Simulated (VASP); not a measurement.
Here is a VASP 6.6.1 calculation.

Contents of INCAR:

```
  PREC = Accurate
  ENCUT = 520
  EDIFF = 1E-6
  ISMEAR = 0
  SIGMA = 0.1
  LREAL = F
  LASPH = T
  NELM = 100
  ALGO = Fast
  ISIF = 2
  LWAVE = F
  LCHARG = F
  GGA = PE
  NBANDS = 11
```

File KPOINTS:

```
Automatic mesh
0
Gamma
  18 18 18
```

POSCAR

```
Pd
1.0
    0.0000000000      1.9687250250      1.9687250250
    1.9687250250      0.0000000000      1.9687250250
    1.9687250250      1.9687250250      0.0000000000
Pd
1
Direct
    0.0000000000      0.0000000000      0.0000000000
```

Potentials or basis: VASP PAW PBE potentials, release 64 (Pd).

Launch:

```console
$ cat potpaw_PBE.64/Pd/POTCAR > POTCAR
$ mpirun -np 1 vasp_std > vasp.out
```

Problem. What does it give for the pressure?

Solution. 0.4 GPa.

Problem. Predict the band gap on the k mesh.

Solution. Zero (bands 5 and 6 overlap by 1.49 eV).

Caveat: the cell differs from its parent crystal (strained).

The PBE single point behind this took 10 s of wall time on one MPI rank of Intel Xeon 6975P-C (Granite Rapids). The host was shared with other jobs, which can slow a run.
